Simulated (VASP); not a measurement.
CoSi2:

```
CELL_PARAMETERS angstrom
0.00000 2.67800 2.67800
2.67800 0.00000 2.67800
2.67800 2.67800 0.00000
ATOMIC_POSITIONS crystal
Co 0.00000 0.00000 0.00000
Si 0.25000 0.25000 0.25000
Si 0.75000 0.75000 0.75000
```

```yaml
Program: VASP 6.6.1
Task: relaxation of cell and atoms
Functional: LDA
Potentials_or_basis: VASP PAW LDA potentials, release 64 (Co, Si)
Cutoff: 600 eV
k_mesh: 6 × 6 × 6
Occupations: gaussian, width 0.1 eV
Spin: no spin polarisation
```

At the start: pressure -8.3 GPa; volume 12.80 Å³/atom.

Task: How do energy, volume and symmetry change on relaxing?

Result: Over 3 steps the energy falls by 15.1 meV/atom and the volume is 12.25 Å³/atom (-4.3 %); space group Fm-3m (No. 225, to 0.1 Å) before and after.

Step by step:
| step | energy change (eV) | largest force (eV/Å) | pressure (GPa) | volume (Å³) |
| --- | --- | --- | --- | --- |
| 1 | 0.0000 | 0.0000 | -8.28 | 38.41 |
| 2 | 0.0211 | 0.0000 | 11.84 | 34.85 |
| 3 | -0.0454 | 0.0000 | -0.16 | 36.75 |

Final structure:
```xyz
3
Lattice="0.0000 2.6387 2.6387 2.6387 0.0000 2.6387 2.6387 2.6387 0.0000" Properties=species:S:1:pos:R:3 pbc="T T T"
Co    0.0000    0.0000    0.0000
Si    1.3194    1.3194    1.3194
Si    3.9581    3.9581    3.9581
```

Caveat: an odd number of electrons without spin polarisation forces a metal; a magnetic or distorted state may lie lower.

Timing: the LDA cell relaxation behind this (3 atoms in its input) took 28 s on one MPI rank of Intel Xeon 8481C. Command: `mpirun -np 1 vasp_std > vasp.out`. The host was shared with other jobs, which can slow a run.
